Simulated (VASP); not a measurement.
# SrB (C2/m) in VASP: single point with PBE

Aim: the single point of SrB with PBE.

All numbers are computed with VASP 6.6.1; they aren't measurements. Logs are shortened: lines on timing, memory, paths and dates and some standing lists are left out, and cuts for length are marked.

## (1) The cell of the first run

The typed cell holds 2 atoms: a = 3.508 Å, b = 3.508 Å, c = 3.504 Å, α = 90.14°, β = 90.14°, γ = 89.89°.

## (2) Single point, PBE

The input, INCAR:

```
SYSTEM = SrB
PREC = Accurate ; ENCUT = 500
EDIFF = 1E-6 ; ISMEAR = 0
SIGMA = 0.1 ; LREAL = .False.
LASPH = .True. ; NELM = 120
ALGO = Normal ; ISIF = 2
LWAVE = .False. ; LCHARG = .True.
GGA = PE ; LELF = .True.
LVHAR = .True. ; NBANDS = 14
GGA_COMPAT = .False.
```

The input, KPOINTS:

```
regular mesh
0
Gamma
  6 6 6
  0 0 0
```

The input, POSCAR:

```
SrB
1.0
    2.4658223240     -2.4779845765      0.2900179932
    2.4658223240      2.4779845765      0.2900179932
   -0.4209778631      0.0000000000      3.4788672762
Sr B
1 1
Direct
    0.5000000000      0.5000000000      0.0000000000
    0.0000000000      0.0000000000      0.5000000000
```

Potentials or basis: VASP PAW PBE potentials, release 64 (Sr_sv, B).

Command:

```sh
cat potpaw_PBE.64/Sr_sv/POTCAR potpaw_PBE.64/B/POTCAR > POTCAR
mpirun -np 1 vasp_std > vasp.out
```

OUTCAR:

```text
SYSTEM = SrB
   PREC = Accurate
   ENCUT = 500
   EDIFF = 1E-6
   ISMEAR = 0
   LREAL = .False.
   LASPH = .True.
   NELM = 120
   ISIF = 2
   GGA = PE

 ion  position               nearest neighbor table
   1  0.500  0.500  0.000-   2 3.03   2 3.03   2 3.03   2 3.03   2 3.03   2 3.03   2 3.04   2 3.04

   2  0.000  0.000  0.500-   1 3.03   1 3.03   1 3.03   1 3.03   1 3.03   1 3.03   1 3.04   1 3.04

  LATTYP: Found a base centered monoclinic cell.
 ALAT       =     4.9656379932
 B/A-ratio  =     0.9980528504
 C/A-ratio  =     0.7056990430
 COS(beta)  =    -0.0033472574

  Lattice vectors:

 A1 = (   2.4658223240,  -2.4779845765,   0.2900179932)
 A2 = (   2.4658223240,   2.4779845765,   0.2900179932)
 A3 = (  -0.4209778631,   0.0000000000,   3.4788672762)

Analysis of symmetry for initial positions (statically):
=====================================================================
 Subroutine PRICEL returns:
 Original cell was already a primitive cell.

 Routine SETGRP: Setting up the symmetry group for a
 base centered monoclinic supercell.

 Subroutine GETGRP returns: Found  4 space group operations
 (whereof  4 operations were pure point group operations)
 out of a pool of  4 trial point group operations.

The static configuration has the point symmetry C_2h.

Analysis of symmetry for dynamics (positions and initial velocities):
=====================================================================
 Subroutine PRICEL returns:
 Original cell was already a primitive cell.

 Routine SETGRP: Setting up the symmetry group for a
 base centered monoclinic supercell.

 Subroutine GETGRP returns: Found  4 space group operations
 (whereof  4 operations were pure point group operations)
 out of a pool of  4 trial point group operations.

The dynamic configuration has the point symmetry C_2h.

 Subroutine INISYM returns: Found  4 space group operations
 (whereof  4 operations are pure point group operations),
 and found     1 'primitive' translations

----------------------------------------------------------------------------------------

                                     Primitive cell

  volume of cell :      43.1187

  direct lattice vectors                    reciprocal lattice vectors
     2.465822324 -2.477984576  0.290017993     0.199926634 -0.201776881  0.024193130
     2.465822324  2.477984576  0.290017993     0.199926634  0.201776881  0.024193130
    -0.420977863  0.000000000  3.478867276    -0.033334023  0.000000000  0.283416134

  length of vectors
     3.507819512  3.507819512  3.504245980     0.285078720  0.285078720  0.285369694

  position of ions in fractional coordinates (direct lattice)
     0.500000000  0.500000000  1.000000000
     0.000000000  0.000000000  0.500000000

  ion indices of the primitive-cell ions
   primitive index   ion index
                 1           1
                 2           2

----------------------------------------------------------------------------------------

 KPOINTS: regular mesh

Automatic generation of k-mesh.
 Grid dimensions read from file:
 generate k-points for:    6    6    6

 Generating k-lattice:

  Cartesian coordinates                     Fractional coordinates (reciprocal lattice)
     0.033321106 -0.033629480  0.004032188     0.166666667  0.000000000  0.000000000
     0.033321106  0.033629480  0.004032188     0.000000000  0.166666667  0.000000000
    -0.005555671  0.000000000  0.047236022    -0.000000000 -0.000000000  0.166666667

  Length of vectors
     0.047513120  0.047513120  0.047561616

  Shift w.r.t. Gamma in fractional coordinates (k-lattice)
     0.000000000  0.000000000  0.000000000

 Subroutine IBZKPT returns following result:
 ===========================================

 Found     68 irreducible k-points:

 Following reciprocal coordinates:
            Coordinates               Weight
  0.000000  0.000000  0.000000      1.000000
  0.166667 -0.000000  0.000000      4.000000
  0.333333 -0.000000  0.000000      4.000000
  0.500000 -0.000000  0.000000      2.000000
  0.166667  0.166667  0.000000      2.000000
  0.333333  0.166667  0.000000      4.000000
[... 16 lines left out ...]
 -0.333333  0.166667  0.166667      4.000000
 -0.166667  0.166667  0.166667      4.000000
 [... further k-points ...]
   k-points           NKPTS =     68   k-points in BZ     NKDIM =     68   number of bands    NBANDS=     14
   number of dos      NEDOS =    301   number of ions     NIONS =      2
   total plane-waves  NPLWV =  21952
   dimension x,y,z NGX =    28 NGY =   28 NGZ =   28
   dimension x,y,z NGXF=    56 NGYF=   56 NGZF=   56
   ions per type =               1   1
   NGX,Y,Z   is equivalent  to a cutoff of  13.27, 13.27, 13.28 a.u.
   NGXF,Y,Z  is equivalent  to a cutoff of  26.54, 26.54, 26.57 a.u.
 SYSTEM =  SrB
   PREC   = accura    normal or accurate (medium, high low for compatibility)
   ISTART =      0    job   : 0-new  1-cont  2-samecut
   ICHARG =      2    charge: 1-file 2-atom 10-const
   ISPIN  =      1    spin polarized calculation?
   LNONCOLLINEAR =      F non collinear calculations
   LSORBIT =      F    spin-orbit coupling
   LASPH  =      T    aspherical Exc in radial PAW
   ENCUT  =  500.0 eV  36.75 Ry    6.06 a.u.   6.40  6.40  6.39*2*pi/ulx,y,z
   NELM   =    120;   NELMIN=  2; NELMDL= -5     # of ELM steps
   EDIFF  = 0.1E-05   stopping-criterion for ELM
   LREAL  =      F    real-space projection
   EDIFFG = 0.1E-04   stopping-criterion for IOM
   NSW    =      0    number of steps for IOM
   IBRION =     -1    ionic relax: 0-MD 1-quasi-New 2-CG
   NFREE  =      0    steps in history (QN), initial steepest desc. (CG)
   ISIF   =      2    stress and relaxation
   ISYM   =      2    0-nonsym 1-usesym 2-fastsym
   POTIM  = 0.5000    time-step for ionic-motion
   TEBEG  =    0.0;   TEEND  =   0.0 temperature during run
   PSTRESS=    0.0 pullay stress
   NELECT =      13.0000    total number of electrons
   NUPDOWN=      -1.0000    fix difference up-down
   EMIN   =  10.00;   EMAX   =-10.00  energy-range for DOS
   EFERMI =   0.00;   METHOD = LEGACY
   ISMEAR =     0;   SIGMA  =   0.10  broadening in eV -4-tet -1-fermi 0-gaus
   EFERMI_NEDOS =   21; number of points for ismear=-14 and -15
   IALGO  =     38    algorithm
   IMIX   =      4    mixing-type and parameters
     AMIX     =   0.40;   BMIX     =  1.00
     AMIX_MAG =   1.60;   BMIX_MAG =  1.00
  volume/ion in A,a.u.               =      21.56       145.49
  Fermi-wavevector in a.u.,A,eV,Ry     =   1.097743  2.074433 16.395561  1.205040
  Thomas-Fermi vector in A             =   2.234108
   LORBIT       =      0    0 simple, 1 ext, 2 COOP (PROOUT), +10 PAW based schemes
   GGA     = PE    functional components
   LHFCALC =     F    Hartree Fock is set to
   AEXX    =    0.0000 exact exchange contribution
   IVDW    =     0    specifies the selected vdW correction
   LEPSILON=     F    determine dielectric tensor
   LRPA    =     F    only Hartree local field effects (RPA)
 non-spin polarized calculation
 Gauss-broadening in eV      SIGMA  =   0.10
  energy-cutoff  :      500.00
  volume of cell :       43.12
 maximum number of plane-waves:      1108
 NGX is ok and might be reduce to    28
   NGX = 13   NGY = 13   NGZ = 13

 number of electron      12.9999999 magnetization

 Free energy of the ion-electron system (eV)
  ---------------------------------------------------
  ext. energy  EPLUGINS =         0.00000000
  ---------------------------------------------------
  free energy    TOTEN  =        -6.46537484 eV

  energy without entropy =       -6.45547310  energy(sigma->0) =       -6.46042397

 E-fermi :   2.9549     XC(G=0):  -9.5040

 val. band max:        2.9543599488   @ k =  -0.1667   0.1667   0.5000
 cond. band min:       2.9583928337   @ k =   0.5000   0.1667   0.1667
 fundamental gap:      0.0040328849
 Fermi energy:         2.9548539119

 k-point     1 :       0.0000    0.0000    0.0000
  band No.  band energies     occupation
      1     -32.0116      2.00000
      2     -13.7720      2.00000
      3     -13.7716      2.00000
      4     -13.7697      2.00000
      5      -4.3458      2.00000
      6       4.4077      0.00000
      7       4.4098      0.00000
      8       5.0084      0.00000
      9       5.0099      0.00000
     10       5.0207      0.00000
     11       9.5534      0.00000
     12      10.0980      0.00000
     13      10.1056      0.00000
     14      10.1190      0.00000

 k-point     2 :       0.1667   -0.0000    0.0000
  band No.  band energies     occupation
      1     -31.9966      2.00000
      2     -13.9718      2.00000
      3     -13.7531      2.00000
      4     -13.7511      2.00000
      5      -3.9721      2.00000
      6       3.0580      0.14456
      7       4.6217      0.00000
      8       4.7608      0.00000
      9       4.7762      0.00000
     10       6.1702      0.00000
     11      10.2108      0.00000
     12      10.2495      0.00000
     13      10.2645      0.00000
     14      10.3122      0.00000

 k-point     3 :       0.3333   -0.0000    0.0000
  band No.  band energies     occupation
      1     -31.9664      2.00000
      2     -14.3441      2.00000
      3     -13.7153      2.00000
      4     -13.7135      2.00000
      5      -3.0466      2.00000
      6       1.1896      2.00000
      7       4.2903      0.00000
      8       4.3151      0.00000
      9       5.1390      0.00000
     10       8.4081      0.00000
     11      10.4477      0.00000
     12      10.7325      0.00000
     13      10.7664      0.00000
     14      11.3247      0.00000
[... 324 lines left out ...]
 k-point    23 :      -0.3333    0.1667    0.1667
  band No.  band energies     occupation
      1     -31.9375      2.00000
      2     -14.2804      2.00000
      3     -13.8909      2.00000
      4     -13.8622      2.00000
      5      -2.7399      2.00000
      6       1.6862      2.00000
      7       3.0897      0.05657
      8       4.0258      0.00000
      9       6.2314      0.00000
     10       7.9667      0.00000
     11       9.3662      0.00000
     12       9.9774      0.00000
     13      10.7060      0.00000
     14      11.5554      0.00000

 k-point    24 :      -0.1667    0.1667    0.1667
  band No.  band energies     occupation
      1     -31.9670      2.00000
      2     -13.9604      2.00000
      3     -13.9062      2.00000
      4     -13.9057      2.00000
      5      -3.3732      2.00000
      6       3.2822      0.00000
      7       3.2910      0.00000
      8       3.3833      0.00000
      9       6.5456      0.00000
     10       6.5470      0.00000
     11       9.8587      0.00000
     12       9.8673      0.00000
     13      10.1770      0.00000
     14      11.4469      0.00000

 [... further k-points ...]
[... 5 lines left out ...]
  --------------------------------------------------------------------------------------
  -------------------------------------------------------------------------------------
  Total        0.0470390      0.0907048      0.0943615      0.0000000      0.0000000      0.0268875
  in kB        1.7478442      3.3703496      3.5062220      0.0000000      0.0000000      0.9990671
  external PRESSURE =       2.8748053 kB  Pullay stress =       0.0000000 kB

 VOLUME and BASIS-vectors are now :
 -----------------------------------------------------------------------------
  energy-cutoff  :      500.00
  volume of cell :       43.12
      direct lattice vectors                 reciprocal lattice vectors
     2.465822324 -2.477984576  0.290017993     0.199926634 -0.201776881  0.024193130
     2.465822324  2.477984576  0.290017993     0.199926634  0.201776881  0.024193130
    -0.420977863  0.000000000  3.478867276    -0.033334023  0.000000000  0.283416134

 POSITION                                       TOTAL-FORCE (eV/Angst)
 -----------------------------------------------------------------------------------
      2.46582      0.00000      0.29002         0.000000     -0.000000     -0.000000
     -0.21049      0.00000      1.73943        -0.000000      0.000000      0.000000
 -----------------------------------------------------------------------------------
    total drift:                                0.000000      0.000000     -0.000000

  FREE ENERGIE OF THE ION-ELECTRON SYSTEM (eV)
  ---------------------------------------------------
  free  energy   TOTEN  =        -6.4653748415 eV

  energy  without entropy=       -6.4554731020  energy(sigma->0) =       -6.46042397
```

It took 25 s on 1 thread of Intel Xeon Platinum 8375C at 2.90GHz (Ice Lake), shared host; peak memory 0.18 GiB.

Results:

```yaml
Free_energy: -6.4654 eV
Pressure: 0.3 GPa
Band_gap_on_the_k_mesh: zero (an odd number of electrons rules out a gap without spin polarisation)
```

Levels at points of the mesh, in eV from the Fermi level:
```csv
k point,band 3,band 4,band 5,band 6,band 7,band 8,band 9,band 10,band 11,band 12
"(0.00, 0.00, 0.00)",-16.73,-16.72,-7.30,1.45,1.45,2.05,2.06,2.07,6.60,7.14
"(0.50, 0.00, 0.00)",-16.65,-16.65,-5.27,-2.84,1.11,1.14,2.52,7.33,7.62,8.16
"(0.50, 0.50, 0.00)",-17.32,-16.59,-5.49,-0.55,-0.54,1.89,2.68,4.91,4.92,5.67
"(0.00, 0.00, 0.50)",-16.65,-16.65,-5.26,-2.84,1.11,1.13,2.52,7.35,7.62,8.16
"(0.50, 0.00, 0.50)",-17.32,-16.59,-5.48,-0.55,-0.53,1.90,2.67,4.90,4.91,5.66
"(0.50, 0.50, 0.50)",-17.20,-17.20,-3.79,-2.01,-2.00,-2.00,7.43,7.48,7.49,8.91
```

Caveat: an odd number of electrons without spin polarisation forces a metal; a magnetic or distorted state may lie lower.
